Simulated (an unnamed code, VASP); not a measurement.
## One calculation of HgH3, two programs

INCAR

```
  PREC = Accurate
  ENCUT = 600
  EDIFF = 1E-6
  ISMEAR = 0
  SIGMA = 0.1
  LREAL = False
  LASPH = True
  NELM = 80
  ALGO = Normal
  ISIF = 3
  LWAVE = False
  LCHARG = False
  GGA = PE
  IBRION = 2
  NSW = 90
  EDIFFG = -0.04
```

File KPOINTS:

```
regular mesh
0
Gamma
  8 8 8
```

The input POSCAR:

```
HgH3
1.0
   -1.6943740201      1.6943740201      3.7848354735
    1.6943740201     -1.6943740201      3.7848354735
    1.6943740201      1.6943740201     -3.7848354735
Hg H
1 3
Direct
    0.0000000000      0.0000000000      0.0000000000
    0.5000000000      0.5000000000      0.0000000000
    0.2500000000      0.7500000000      0.5000000000
    0.7500000000      0.2500000000      0.5000000000
```

Input for the unnamed code:

```yaml
crystal:
  lattice:
    - [-1.6943740201, 1.6943740201, 3.7848354735]
    - [1.6943740201, -1.6943740201, 3.7848354735]
    - [1.6943740201, 1.6943740201, -3.7848354735]
  atoms:
    - { symbol: Hg, position: [0.0, 0.0, 0.0] }
    - { symbol: H, position: [0.5, 0.5, 0.0] }
    - { symbol: H, position: [0.25, 0.75, 0.5] }
    - { symbol: H, position: [0.75, 0.25, 0.5] }
basis:
  ecutwfc: 420
kpoints:
  mp_grid: { grid: [8, 8, 8] }
hamiltonian:
  xc: pbe
scf:
  occupations: { method: gaussian, width: 0.1 }
  lower_state_search: "off"
output:
  forces: true
  stress: true
  eigenvalues: true
relax:
  adjacent_minimum: "off"
  f_tol: 0.04
  max_steps: 70
  cell: { stress_tol: 0.4 }
```

Alike in both runs: task relaxation of cell and atoms; functional PBE; k mesh 8 × 8 × 8; occupations gaussian, width 0.1 eV; no spin polarisation.

|  | VASP | unnamed code |
| --- | --- | --- |
| version | VASP 6.6.1 | unnamed code |
| potentials or method | VASP PAW PBE potentials, release 64 (Hg, H), cutoff 600 eV | scalar-relativistic, plane waves, PAW |
| valence electrons in the cell | 15 | 23 |

```tsv
	VASP	unnamed code	unnamed code less VASP
gap on the k mesh at the Fermi level, each at its own relaxed structure (eV)	none	none	-
relaxed volume (Å³/atom)	8.92	8.85	-0.064
relaxed cell length with the largest relative difference (Å)	4.510	4.498	-0.0117
```

A gap of «none» marks a metal or a gap that the smearing closes. VASP's potentials hold 15 valence electrons a cell and the unnamed code's 23, so a difference there can come from the potentials and not from the codes.

Spin-orbit coupling is off throughout. Noted on VASP's run: the volume moved by over 15 %.

Cost of the runs:

|  | unnamed code | VASP |
| --- | --- | --- |
| wall time | 22 s | not given |
| run on | 1 thread | 1 core |
| processor | Intel Xeon Platinum 8488C (Sapphire Rapids) | Intel Xeon 6975P-C (Granite Rapids) |
| launch command | `dft run input.yaml --threads 1 --pin off --max-ram 2560MiB --backend cpu --events-out ev --progress --plain --runs-dir out` | `mpirun -np 1 vasp_std > vasp.out` |

Each time is that of a single run on a shared host, so it is rough. The unnamed code's time covers its whole relaxation, of 10 steps. The unnamed code was a development build.
